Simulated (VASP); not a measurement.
# ThS (P6_3/mmc) in VASP: notebook

Runs on ThS. Level: LDA. Tasks: relaxation of shape and atoms at fixed volume, single point.

All numbers are computed with VASP 6.6.1; they aren't measurements. Logs are shortened: lines on timing, memory, paths and dates and some standing lists are left out, and cuts for length are marked.

## 1. The cell of the first run

It takes space group P6_3/mmc (No. 194, hexagonal). Conventional cell: a = 3.605 Å, b = 3.605 Å, c = 7.839 Å, α = 90.00°, β = 90.00°, γ = 120.00°. Within 4.0 Å of Th (site symmetry -3m) lie 6 S at 2.86 Å and 8 Th at 3.60 to 3.92 Å. S (site symmetry -6m2) has 6 Th at 2.86 Å and 6 S at 3.60 Å within 3.8 Å.

## 2. Relaxation of shape and atoms at fixed volume, LDA (22.06 Å³/atom)

Input file INCAR:

```
SYSTEM = ThS
PREC = Accurate
ENCUT = 600
EDIFF = 1E-6
ISMEAR = 0
SIGMA = 0.05
LREAL = .FALSE.
LASPH = .TRUE.
NELM = 100
ALGO = Normal
ISIF = 4
LWAVE = .FALSE.
LCHARG = .FALSE.
GGA = CA
IBRION = 2
NSW = 60
EDIFFG = -0.01
```

Input file KPOINTS:

```
Automatic mesh
0
G
  10 10 4
  0 0 0
```

Input file POSCAR:

```
ThS
1.0
    3.6049273749      0.0000000000      0.0000000000
   -1.8024636875      3.1219586855      0.0000000000
    0.0000000000      0.0000000000      7.8391408640
Th S
2 2
Direct
    0.0000000000      0.0000000000      0.0000000000
    0.0000000000      0.0000000000      0.5000000000
    0.3333333333      0.6666666667      0.2500000000
    0.6666666667      0.3333333333      0.7500000000
```

Potentials or basis: VASP PAW LDA potentials, release 64 (Th, S).

Started as:

```
$ cat potpaw_LDA.64/Th/POTCAR potpaw_LDA.64/S/POTCAR > POTCAR
$ mpirun -np 1 vasp_std > vasp.out
```

OUTCAR:

```text
SYSTEM = ThS
   PREC = Accurate
   ENCUT = 600
   EDIFF = 1E-6
   ISMEAR = 0
   LREAL = .FALSE.
   LASPH = .TRUE.
   NELM = 100
   ISIF = 4
   GGA = CA
   IBRION = 2
   NSW = 60
   EDIFFG = -0.01

 ion  position               nearest neighbor table
   1  0.000  0.000  0.000-   3 2.86   4 2.86   4 2.86   3 2.86   4 2.86   3 2.86
   2  0.000  0.000  0.500-   3 2.86   4 2.86   4 2.86   3 2.86   4 2.86   3 2.86
   3  0.333  0.667  0.250-   1 2.86   2 2.86   1 2.86   2 2.86   1 2.86   2 2.86
   4  0.667  0.333  0.750-   1 2.86   2 2.86   1 2.86   2 2.86   1 2.86   2 2.86

  LATTYP: Found a hexagonal cell.
 ALAT       =     3.6049273749
 C/A-ratio  =     2.1745627717

  Lattice vectors:

 A1 = (   3.6049273749,   0.0000000000,   0.0000000000)
 A2 = (  -1.8024636875,   3.1219586855,   0.0000000000)
 A3 = (   0.0000000000,   0.0000000000,   7.8391408640)

Analysis of symmetry for initial positions (statically):
=====================================================================
 Subroutine PRICEL returns:
 Original cell was already a primitive cell.

 Routine SETGRP: Setting up the symmetry group for a
 hexagonal supercell.

 Subroutine GETGRP returns: Found 24 space group operations
 (whereof 12 operations were pure point group operations)
 out of a pool of 24 trial point group operations.

The static configuration has the point symmetry D_3d.
 The point group associated with its full space group is D_6h.

Analysis of symmetry for dynamics (positions and initial velocities):
=====================================================================
 Subroutine PRICEL returns:
 Original cell was already a primitive cell.

 Routine SETGRP: Setting up the symmetry group for a
 hexagonal supercell.

 Subroutine GETGRP returns: Found 24 space group operations
 (whereof 12 operations were pure point group operations)
 out of a pool of 24 trial point group operations.

The dynamic configuration has the point symmetry D_3d.
 The point group associated with its full space group is D_6h.

 Subroutine INISYM returns: Found 24 space group operations
 (whereof 12 operations are pure point group operations),
 and found     1 'primitive' translations

----------------------------------------------------------------------------------------

                                     Primitive cell

  volume of cell :      88.2251

  direct lattice vectors                    reciprocal lattice vectors
     3.604927375  0.000000000  0.000000000     0.277398099  0.160155867  0.000000000
    -1.802463687  3.121958686  0.000000000     0.000000000  0.320311734  0.000000000
[... 96 lines left out ...]
   ISYM   =      2    0-nonsym 1-usesym 2-fastsym
   POTIM  = 0.5000    time-step for ionic-motion
   TEBEG  =    0.0;   TEEND  =   0.0 temperature during run
   PSTRESS=    0.0 pullay stress
   NELECT =      36.0000    total number of electrons
   NUPDOWN=      -1.0000    fix difference up-down
   EMIN   =  10.00;   EMAX   =-10.00  energy-range for DOS
[... 5 lines left out ...]
     AMIX     =   0.40;   BMIX     =  1.00
     AMIX_MAG =   1.60;   BMIX_MAG =  1.00
  volume/ion in A,a.u.               =      22.06       148.84
  Fermi-wavevector in a.u.,A,eV,Ry     =   1.214260  2.294618 20.060795  1.474427
  Thomas-Fermi vector in A             =   2.349685
   LORBIT       =      0    0 simple, 1 ext, 2 COOP (PROOUT), +10 PAW based schemes
   GGA     = CA    functional components
   LHFCALC =     F    Hartree Fock is set to
   AEXX    =    0.0000 exact exchange contribution
   IVDW    =     0    specifies the selected vdW correction
   LEPSILON=     F    determine dielectric tensor
   LRPA    =     F    only Hartree local field effects (RPA)
 conjugate gradient relaxation of ions
 non-spin polarized calculation
 Gauss-broadening in eV      SIGMA  =   0.05
  energy-cutoff  :      600.00
  volume of cell :       88.23
 maximum number of plane-waves:      2965
 NGX is ok and might be reduce to    30
   NGX = 15   NGY = 15   NGZ = 31

--------------------------------------- Ionic step        1  -------------------------------------------

 number of electron      36.0000001 magnetization

 Free energy of the ion-electron system (eV)
  ---------------------------------------------------
  ext. energy  EPLUGINS =         0.00000000
  ---------------------------------------------------
  free energy    TOTEN  =       -33.00022388 eV

  energy without entropy =      -32.99633712  energy(sigma->0) =      -32.99828050

------------------------ aborting loop because EDIFF is reached ----------------------------------------

  FORCE on cell =-STRESS in cart. coord.  units (eV):
  Direction    XX          YY          ZZ          XY          YZ          ZX
  --------------------------------------------------------------------------------------
  -------------------------------------------------------------------------------------
  Total        1.3697869      1.3697869      1.8096062     -0.0000000      0.0000000     -0.0000000
  in kB       24.8754782     24.8754782     32.8626450     -0.0000000      0.0000000     -0.0000000
  external PRESSURE =      27.5378671 kB  Pullay stress =       0.0000000 kB
[... 63 lines left out ...]
--------------------------------------- Ionic step        3  -------------------------------------------

 number of electron      36.0000000 magnetization

 Free energy of the ion-electron system (eV)
  ---------------------------------------------------
  ext. energy  EPLUGINS =         0.00000000
  ---------------------------------------------------
  free energy    TOTEN  =       -33.00116710 eV

  energy without entropy =      -32.99731841  energy(sigma->0) =      -32.99924276

 E-fermi :   8.7393     XC(G=0): -11.4046

 val. band max:        8.7261092905   @ k =   0.2000   0.2000   0.5000
 cond. band min:       8.7660518772   @ k =   0.1000   0.1000   0.5000
 fundamental gap:      0.0399425867
 Fermi energy:         8.7392854386

 k-point     1 :       0.0000    0.0000    0.0000
  band No.  band energies     occupation
      1     -30.6945      2.00000
      2     -30.6625      2.00000
      3     -10.3358      2.00000
      4      -8.8535      2.00000
      5      -7.9619      2.00000
      6      -7.9619      2.00000
[... 589 lines left out ...]
     21      10.3383      0.00000
     22      10.4867      0.00000

 [... further k-points ...]

------------------------ aborting loop because EDIFF is reached ----------------------------------------

  FORCE on cell =-STRESS in cart. coord.  units (eV):
  Direction    XX          YY          ZZ          XY          YZ          ZX
  --------------------------------------------------------------------------------------
  -------------------------------------------------------------------------------------
  Total        1.4347204      1.4347204      1.4285191     -0.0000000      0.0000000     -0.0000000
  in kB       26.0546783     26.0546783     25.9420622     -0.0000000      0.0000000     -0.0000000
  external PRESSURE =      26.0171396 kB  Pullay stress =       0.0000000 kB
[... 19 lines left out ...]
  FREE ENERGIE OF THE ION-ELECTRON SYSTEM (eV)
  ---------------------------------------------------
  free  energy   TOTEN  =       -33.0011671046 eV

  energy  without entropy=      -32.9973184129  energy(sigma->0) =      -32.99924276

 reached required accuracy - stopping structural energy minimisation
```

OSZICAR:

```text
N       E                     dE             d eps       ncg     rms          rms(c)
DAV:   1     0.401497528006E+03    0.40150E+03   -0.17386E+04  1848   0.175E+03
DAV:   2     0.264958914412E+02   -0.37500E+03   -0.37113E+03  2608   0.379E+02
DAV:   3    -0.314265194781E+02   -0.57922E+02   -0.57039E+02  2890   0.131E+02
DAV:   4    -0.350566727531E+02   -0.36302E+01   -0.36012E+01  2976   0.319E+01
[... 21 lines left out ...]
       N       E                     dE             d eps       ncg     rms          rms(c)
DAV:   1    -0.330012958251E+02   -0.15017E-03   -0.83494E-03  1990   0.700E-01    0.780E-02
DAV:   2    -0.330012041630E+02    0.91662E-04   -0.54113E-04  2338   0.196E-01    0.319E-02
DAV:   3    -0.330011678955E+02    0.36267E-04   -0.12918E-04  2548   0.645E-02    0.204E-02
DAV:   4    -0.330011671046E+02    0.79090E-06   -0.80506E-06  2342   0.202E-02
   3 F= -.33001167E+02 E0= -.32999243E+02  d E =-.943224E-03
```

CONTCAR:

```text
ThS
   1.00000000000000
     3.5972139090243669   -0.0000000000011569   -0.0000000000000000
    -1.7986069545630781    3.1152786281025220    0.0000000000000000
     0.0000000000000000    0.0000000000000000    7.8727956737348803
  Th              S
     2     2
Direct
     0.0000000000000000    1.0000000000000000    0.0000000000000000
     0.0000000000000000    1.0000000000000000    0.5000000000000000
     0.3333333332999970    0.6666666667000030    0.2500000000000000
     0.6666666667000030    0.3333333332999970    0.7500000000000000

  0.00000000E+00  0.00000000E+00  0.00000000E+00
  0.00000000E+00  0.00000000E+00  0.00000000E+00
  0.00000000E+00  0.00000000E+00  0.00000000E+00
  0.00000000E+00  0.00000000E+00  0.00000000E+00
```

It took 1.8 min on 1 thread of Intel Xeon 6975P-C (Granite Rapids), shared host; peak memory 0.26 GiB.

What came out:

```
Free energy               : -33.0012 eV
Energy gained by relaxing : 0.2 meV/atom
Ionic steps               : 3
Pressure after relaxing   : 2.6 GPa
Band gap on the k mesh    : zero (bands 18 and 19 overlap by 0.59 eV)
```

The path:
| step | energy change (eV) | largest force (eV/Å) | pressure (GPa) | volume (Å³) |
| --- | --- | --- | --- | --- |
| 1 | 0.0000 | 0.0000 | 2.75 | 88.23 |
| 2 | -0.0009 | 0.0000 | 2.63 | 88.23 |
| 3 | -0.0009 | 0.0000 | 2.60 | 88.23 |

Final structure:
```cif
data_structure
_symmetry_space_group_name_H-M 'P 1'
_symmetry_Int_Tables_number 1
_cell_length_a 3.5972
_cell_length_b 3.5972
_cell_length_c 7.8728
_cell_angle_alpha 90.000
_cell_angle_beta 90.000
_cell_angle_gamma 120.000
_cell_volume 88.23
loop_
_atom_site_label
_atom_site_type_symbol
_atom_site_fract_x
_atom_site_fract_y
_atom_site_fract_z
_atom_site_occupancy
Th1 Th 0.00000 0.00000 0.00000 1
Th2 Th 0.00000 0.00000 0.50000 1
S1 S 0.33333 0.66667 0.25000 1
S2 S 0.66667 0.33333 0.75000 1
```

Levels at points of the mesh, in eV from the Fermi level:
```csv
k point,band 15,band 16,band 17,band 18,band 19,band 20,band 21,band 22
"(0.00, 0.00, 0.00)",-2.82,-2.82,-2.58,0.27,0.73,0.73,1.19,1.27
"(0.50, 0.00, 0.00)",-3.21,-2.94,-2.19,-1.37,1.10,1.71,1.72,1.80
"(0.00, 0.00, 0.50)",-3.26,-3.26,-1.23,-1.23,0.98,0.98,1.24,1.24
"(0.50, 0.00, 0.50)",-3.68,-3.68,-1.30,-1.30,1.24,1.24,1.75,1.75
```

Caveat: spin-orbit coupling is left out, which moves the levels of the heavy elements.

(Part 1 of 2 ends here.)

The gap in the log of VASP goes by the Fermi energy; the results here count the filled bands.